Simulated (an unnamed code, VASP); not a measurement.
# CdI2: VASP beside the unnamed code

```
Cd I
1.0
     4.24836    0.00000    0.00000
    -2.12418    3.67918    0.00000
     0.00000    0.00000    6.88442
Cd I
1 2
Direct
  0.00000 0.00000 0.00000
  0.33333 0.66667 0.24956
  0.66667 0.33333 0.75044
```

Alike in both runs: task single point; functional PBE-based screened hybrid with a share of 0.2 of exact exchange and HFSCREEN = 0.5; k mesh 6 × 6 × 2; no spin polarisation.

|  | VASP | unnamed code |
| --- | --- | --- |
| version | VASP 6.6.1 | unnamed code |
| potentials or method | VASP PAW PBE potentials, release 64 (Cd, I) | plane waves |
| plane-wave cutoff (eV) | 400 | 420 |
| occupations | gaussian, width 0.01 eV | fixed |
| valence electrons in the cell | 26 | 54 |

```csv
,VASP,unnamed code,unnamed code less VASP
gap on the k mesh at the Fermi level (eV),2.76,2.76,+0.003
pressure (GPa),1.1,1.2,+0.14
"traceless stress, the component that is largest in VASP (GPa)",-0.08,-0.07,+0.009
rms of the force components (eV/Å),0.010,0.001,-0.0089
```

VASP's potentials were made for PBE, not for PBE-based screened hybrid. Atom by atom the forces differ by 0.009 eV/Å (rms over components). VASP's potentials hold 26 valence electrons a cell and the unnamed code's 54, so a difference there can come from the potentials and not from the codes. The unnamed code's warnings: stress exchange threshold loose, stress scf threshold loose.

The k mesh is coarse, so the values compare programs but aren't converged. Spin-orbit coupling is off throughout.

Time and hardware:

- unnamed code: 17 s of wall time on 4 threads of an Arm Neoverse V2, started by `dft run input.yaml --threads 4 --pin off --max-ram 3686MiB --backend cpu --events-out ev --progress --plain --runs-dir out`.

Each run was timed once on a shared host, so it is rough. A run may also have computed things that aren't shown. The unnamed code was a development build. These times show the scale of the cost.
